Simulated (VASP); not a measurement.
# CaOs (P2/m) in VASP: a series of runs, part 2 of 2

VASP 6.6.1. The steps go on from the part before.

**3. Single point, PBE**

This run uses another cell than the first one, of 20.17 Å³/atom.

INCAR reads:

```
SYSTEM = CaOs
PREC     = Accurate       ! precision mode
ENCUT    = 520            ! plane-wave cutoff, eV
EDIFF    = 1E-7           ! SCF threshold, eV
ISMEAR   = 0              ! smearing method
SIGMA    = 0.1            ! smearing width, eV
LREAL    = .FALSE.        ! projectors in reciprocal space
LASPH    = .TRUE.         ! aspherical terms in the spheres
NELM     = 100            ! most SCF steps
ALGO     = Normal         ! electronic algorithm
ISIF     = 2              ! what is computed and relaxed
LWAVE    = .FALSE.        ! write WAVECAR
LCHARG   = .TRUE.         ! write CHGCAR
GGA      = PE             ! functional
LELF     = .TRUE.         ! ELF
LVHAR    = .TRUE.       
NBANDS   = 26             ! bands
```

KPOINTS reads:

```
regular mesh
0
G
  6 4 4
  0 0 0
```

POSCAR reads:

```
CaOs
1.0
    2.8783579609      0.0000000000      0.0133228639
    0.0000000000      4.7926035893      0.0000000000
   -0.8419656276      0.0000000000      5.8432524111
Ca Os
2 2
Direct
    0.0000000000      0.0000000000      0.0000000000
    0.5000000000      0.0000000000      0.5000000000
    0.2264121850      0.5000000000      0.8089534918
    0.7735878150      0.5000000000      0.1910465082
```

Potentials or basis: VASP PAW PBE potentials, release 64 (Ca_sv, Os).

Command:

```bash
$ cat potpaw_PBE.64/Ca_sv/POTCAR potpaw_PBE.64/Os/POTCAR > POTCAR
$ mpirun -np 1 vasp_std > vasp.out
```

OUTCAR:

```text
SYSTEM = CaOs
   PREC = Accurate
   ENCUT = 520
   EDIFF = 1E-7
   ISMEAR = 0
   LREAL = .FALSE.
   LASPH = .TRUE.
   NELM = 100
   ISIF = 2
   GGA = PE

 ion  position               nearest neighbor table
   1  0.000  0.000  0.000-   3 2.76   4 2.76   3 2.76   4 2.76   2 3.10   2 3.10
   2  0.500  0.000  0.500-   1 3.10   1 3.10   4 3.18   3 3.18   4 3.18   3 3.18
   3  0.226  0.500  0.809-   4 2.57   4 2.76   1 2.76   1 2.76   2 3.18   2 3.18
   4  0.774  0.500  0.191-   3 2.57   3 2.76   1 2.76   1 2.76   2 3.18   2 3.18

  LATTYP: Found a simple monoclinic cell.
 ALAT       =     2.8783887941
 B/A-ratio  =     1.6650299637
 C/A-ratio  =     2.0510088908
 COS(beta)  =    -0.1380361958

  Lattice vectors:

 A1 = (   2.8783579609,   0.0000000000,   0.0133228639)
 A2 = (   0.0000000000,   4.7926035893,   0.0000000000)
 A3 = (  -0.8419656276,   0.0000000000,   5.8432524111)

Analysis of symmetry for initial positions (statically):
=====================================================================
 Subroutine PRICEL returns:
 Original cell was already a primitive cell.

[... 173 lines left out ...]

 E-fermi :   5.0115     XC(G=0): -11.0899

 val. band max:        5.0106275978   @ k =   0.1667   0.5000   0.0000
 cond. band min:       5.0257594004   @ k =   0.3333   0.0000   0.5000
 fundamental gap:      0.0151318027
 Fermi energy:         5.0114821149

 k-point     1 :       0.0000    0.0000    0.0000
  band No.  band energies     occupation
      1     -35.6366      2.00000
      2     -34.9963      2.00000
      3     -16.9540      2.00000
      4     -16.4841      2.00000
      5     -16.2646      2.00000
      6     -16.0547      2.00000
[... 685 lines left out ...]
     25       8.4726      0.00000
     26       8.9304      0.00000

 [... further k-points ...]

------------------------ aborting loop because EDIFF is reached ----------------------------------------

  FORCE on cell =-STRESS in cart. coord.  units (eV):
  Direction    XX          YY          ZZ          XY          YZ          ZX
  --------------------------------------------------------------------------------------
  -------------------------------------------------------------------------------------
  Total        0.1110957      0.0142624     -0.0257928      0.0000000      0.0000000      0.0966693
  in kB        2.2067198      0.2832978     -0.5123290      0.0000000      0.0000000      1.9201646
  external PRESSURE =       0.6592295 kB  Pullay stress =       0.0000000 kB

 VOLUME and BASIS-vectors are now :
 -----------------------------------------------------------------------------
  energy-cutoff  :      520.00
  volume of cell :       80.66
      direct lattice vectors                 reciprocal lattice vectors
     2.878357961  0.000000000  0.013322864     0.347188748  0.000000000  0.050027103
     0.000000000  4.792603589  0.000000000     0.000000000  0.208654854  0.000000000
    -0.841965628  0.000000000  5.843252411    -0.000791605  0.000000000  0.171023503

 POSITION                                       TOTAL-FORCE (eV/Angst)
 -----------------------------------------------------------------------------------
      0.00000      0.00000      0.00000         0.000000      0.000000      0.000000
      1.01820      0.00000      2.92829         0.000000      0.000000      0.000000
     -0.02942      2.39630      4.72994         0.009046      0.000000      0.036039
      2.06581      2.39630      1.12664        -0.009046      0.000000     -0.036039
 -----------------------------------------------------------------------------------
    total drift:                                0.000000     -0.000000      0.000000

  FREE ENERGIE OF THE ION-ELECTRON SYSTEM (eV)
  ---------------------------------------------------
  free  energy   TOTEN  =       -23.6520559171 eV

  energy  without entropy=      -23.6414753583  energy(sigma->0) =      -23.64676564
```

OSZICAR:

```text
N       E                     dE             d eps       ncg     rms          rms(c)
DAV:   1     0.309972614702E+03    0.30997E+03   -0.17530E+04  2184   0.136E+03
DAV:   2    -0.113258934911E+01   -0.31111E+03   -0.30148E+03  2220   0.416E+02
DAV:   3    -0.254515983782E+02   -0.24319E+02   -0.23135E+02  3984   0.893E+01
DAV:   4    -0.266295861794E+02   -0.11780E+01   -0.11665E+01  3008   0.177E+01
DAV:   5    -0.266808010309E+02   -0.51215E-01   -0.51149E-01  3534   0.319E+00    0.155E+01
DAV:   6    -0.254105202114E+02    0.12703E+01   -0.37374E+01  3084   0.277E+01    0.711E+00
DAV:   7    -0.237946621465E+02    0.16159E+01   -0.65491E+00  3098   0.125E+01    0.337E+00
DAV:   8    -0.236788614362E+02    0.11580E+00   -0.56697E-01  3068   0.390E+00    0.172E+00
DAV:   9    -0.236522284630E+02    0.26633E-01   -0.15862E-01  3434   0.214E+00    0.398E-01
DAV:  10    -0.236522410917E+02   -0.12629E-04   -0.92920E-03  2898   0.761E-01    0.199E-01
DAV:  11    -0.236521543794E+02    0.86712E-04   -0.30376E-03  3432   0.320E-01    0.648E-02
DAV:  12    -0.236520581621E+02    0.96217E-04   -0.85998E-04  3076   0.145E-01    0.174E-02
DAV:  13    -0.236520557616E+02    0.24005E-05   -0.53583E-05  3090   0.404E-02    0.696E-03
DAV:  14    -0.236520561334E+02   -0.37180E-06   -0.44364E-06  3388   0.114E-02    0.179E-03
DAV:  15    -0.236520560114E+02    0.12207E-06   -0.38425E-07  2326   0.387E-03    0.826E-04
DAV:  16    -0.236520559171E+02    0.94252E-07   -0.71244E-08  1314   0.165E-03
   1 F= -.23652056E+02 E0= -.23646766E+02  d E =-.105806E-01
```

Wall time 43 s (1 thread of Intel Xeon 6975P-C (Granite Rapids), shared host); peak memory 0.24 GiB.

What came out:

```
Free energy            : -23.6521 eV
Pressure               : 0.1 GPa
Largest force          : 0.037 eV/Å
Band gap on the k mesh : zero (bands 18 and 19 overlap by 0.88 eV)
```

Forces on the atoms (eV/Å):
```
Ca   0.000  0.000  0.000
Ca   0.000  0.000  0.000
Os   0.009  0.000  0.036
Os  -0.009  0.000 -0.036
```

Stress tensor (GPa, compression positive):
```
 0.22  0.00  0.19
 0.00  0.03  0.00
 0.19  0.00 -0.05
```

Caveat: the k points lie up to 0.37 Å⁻¹ apart, too coarse for converged energies and pressures of a metal; spin-orbit coupling is left out, which moves the levels of the heavy elements.

**4. Relaxation of cell and atoms, PBE**

INCAR reads:

```
SYSTEM = CaOs
PREC = Accurate ; ENCUT = 600
EDIFF = 1E-7 ; ISMEAR = 0
SIGMA = 0.1 ; LREAL = .False.
LASPH = .True. ; NELM = 80
ALGO = Fast ; ISIF = 3
LWAVE = .False. ; LCHARG = .False.
GGA = PE ; IBRION = 2
NSW = 90 ; EDIFFG = -0.04
```

KPOINTS reads:

```
regular mesh
0
Gamma
  6 4 4
  0 0 0
```

POSCAR reads:

```
CaOs
1.0
    2.8727552690      0.0000000000      0.0000000000
    0.0000000000      4.7843361853      0.0000000000
   -0.8674310415      0.0000000000      5.8557867982
Ca Os
2 2
Direct
    0.0000000000      0.0000000000      0.0000000000
    0.5000000000      0.0000000000      0.5000000000
    0.2277901211      0.5000000000      0.8077403647
    0.7722098789      0.5000000000      0.1922596353
```

Command:

```bash
$ cat potpaw_PBE.64/Ca_sv/POTCAR potpaw_PBE.64/Os/POTCAR > POTCAR
$ mpirun -np 1 vasp_std > vasp.out
```

Wall time 4.1 min (1 thread of Intel Xeon 6975P-C (Granite Rapids), shared host); peak memory 0.27 GiB.

The run converged. Its results:

| Quantity | Value |
| --- | --- |
| Free energy | -23.6541 eV |
| Relaxed volume | 20.21 Å³/atom |
| Relaxed cell | a = 2.883 Å, b = 4.799 Å, c = 5.897 Å, α = 90.00°, β = 97.72°, γ = 90.00° |
| Space group after relaxing (to 0.1 Å) | P2/m (No. 10) |
| Energy gained by relaxing | 1.3 meV/atom |
| Ionic steps | 6 |
| Pressure after relaxing | 0.0 GPa |
| Largest force after relaxing | 0.017 eV/Å |
| Band gap on the k mesh | zero (bands 18 and 19 overlap by 0.88 eV) |

Forces in eV/Å, atoms in the order of the input:
```
Ca   0.000  0.000  0.000
Ca   0.000  0.000  0.000
Os   0.016  0.000  0.004
Os  -0.016  0.000 -0.004
```

Stress tensor (GPa, compression positive):
```
 0.01  0.00  0.05
 0.00 -0.12  0.00
 0.05  0.00  0.13
```

Step by step:
```
step  energy change (eV)  largest force (eV/Å)  pressure (GPa)  volume (Å³)
   1              0.0000                0.1653            0.04        80.48
   2             -0.0046                0.0233            0.24        80.54
   3             -0.0046                0.0264            0.25        80.55
   4             -0.0049                0.0573           -0.19        80.93
   5             -0.0049                0.0488           -0.09        80.84
   6             -0.0052                0.0167            0.01        80.85
```

Final structure:
```cif
data_structure
_symmetry_space_group_name_H-M 'P 1'
_symmetry_Int_Tables_number 1
_cell_length_a 2.8828
_cell_length_b 4.7992
_cell_length_c 5.8975
_cell_angle_alpha 90.000
_cell_angle_beta 97.725
_cell_angle_gamma 90.000
_cell_volume 80.85
loop_
_atom_site_label
_atom_site_type_symbol
_atom_site_fract_x
_atom_site_fract_y
_atom_site_fract_z
_atom_site_occupancy
Ca1 Ca 0.00000 0.00000 0.00000 1
Ca2 Ca 0.50000 0.00000 0.50000 1
Os1 Os 0.22727 0.50000 0.80941 1
Os2 Os 0.77273 0.50000 0.19059 1
```

Levels at points of the mesh, in eV from the Fermi level:
| k point | band 16 | band 17 | band 18 | band 19 | band 20 | band 21 |
| --- | --- | --- | --- | --- | --- | --- |
| (0.00, 0.00, 0.00) | -0.66 | -0.57 | 0.12 | 0.55 | 1.52 | 1.69 |
| (0.50, 0.00, 0.00) | -0.92 | -0.84 | -0.62 | 1.63 | 1.69 | 2.69 |
| (0.00, 0.50, 0.00) | -0.75 | -0.58 | -0.33 | 0.81 | 1.30 | 1.39 |
| (0.50, 0.50, 0.00) | -0.77 | -0.76 | -0.48 | 1.00 | 1.00 | 2.51 |
| (0.00, 0.00, 0.50) | -0.82 | -0.80 | 0.04 | 0.56 | 1.24 | 1.31 |
| (0.50, 0.00, 0.50) | -0.76 | 0.14 | 0.59 | 0.96 | 1.62 | 1.64 |
| (0.00, 0.50, 0.50) | -1.36 | -1.05 | -0.64 | -0.25 | 0.55 | 1.30 |
| (0.50, 0.50, 0.50) | -0.49 | -0.20 | 0.08 | 0.48 | 0.77 | 2.28 |

Caveat: the k points lie up to 0.37 Å⁻¹ apart in the final cell, too coarse for converged energies and pressures of a metal; spin-orbit coupling is left out, which moves the levels of the heavy elements.

**5. Summary**

| task | cell | cutoff (eV) | gap on the mesh (eV) | pressure (GPa) | largest force (eV/Å) |
| --- | --- | --- | --- | --- | --- |
| single point | a = 2.873, b = 4.784, c = 5.920 Å, angles 90.0, 98.4, 90.0°, 4 atoms, atomic positions A | 520 | none | 0.0 | 0.17 |
| single point | a = 2.878, b = 4.793, c = 5.904 Å, angles 90.0, 97.9, 90.0°, 4 atoms, atomic positions B | 520 | none | 0.1 | 0.04 |
| relaxation of cell and atoms | relaxed from a = 2.873, b = 4.784, c = 5.920 Å, angles 90.0, 98.4, 90.0°, 4 atoms, atomic positions A | 600 | none | 0.0 | 0.02 |

Alike in all rows: level PBE; potentials or basis VASP PAW PBE potentials, release 64 (Ca_sv, Os); no spin polarisation; k mesh 6 × 4 × 4; smearing gaussian 0.1 eV.

Caveats: all runs use coarse meshes; spin-orbit coupling is left out, which moves the levels of the heavy elements.

Total energies depend on the potentials used, so only differences within one code and one set of settings carry meaning.

The gap in the log of VASP goes by the Fermi energy; the results here count the filled bands.